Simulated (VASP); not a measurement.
A run of VASP 6.6.1 is set up as follows.

INCAR

```
SYSTEM = InAs
PREC = Accurate
ENCUT = 400
EDIFF = 1E-6
ISMEAR = 0
SIGMA = 0.01
LREAL = .False.
LASPH = .True.
NELM = 120
ALGO = Normal
ISIF = 2
LWAVE = .False.
LCHARG = .False.
LDIPOL = .True.
IDIPOL = 3
DIPOL = 0.5 0.5 0.500
GGA = PE
IVDW = 12
NBANDS = 16
GGA_COMPAT = .False.
NELMDL = -8
```

Contents of KPOINTS:

```
Automatic mesh
0
Gamma
  9 9 1
  0 0 0
```

POSCAR

```
InAs
1.0
    4.5090000000      0.0000000000      0.0000000000
   -2.2545000000      3.9049085457      0.0000000000
    0.0000000000      0.0000000000     28.0000000000
In As
1 1
Direct
    0.3333333333      0.6666666667      0.5076785714
    0.6666666667      0.3333333333      0.4923214286
```

Potentials or basis: VASP PAW PBE potentials, release 64 (In_d, As).

The run is started by

```sh
$ cat potpaw_PBE.64/In_d/POTCAR potpaw_PBE.64/As/POTCAR > POTCAR
$ mpirun -np 1 vasp_std > vasp.out
```

Estimate the band gap on the k mesh.

zero (bands 9 and 10 overlap by 0.20 eV).

Predict the largest force.

0.175 eV/Å.

Forces on the atoms (eV/Å):
```
In   0.000  0.000  0.175
As   0.000  0.000 -0.175
```

Caveat: spin-orbit coupling is left out, which moves the levels of the heavy elements.

The PBE+D3(BJ) single point behind this (2 atoms in its input) took 2.4 min of wall time on one MPI rank of Intel Xeon (Emerald Rapids). The host was shared with other jobs.
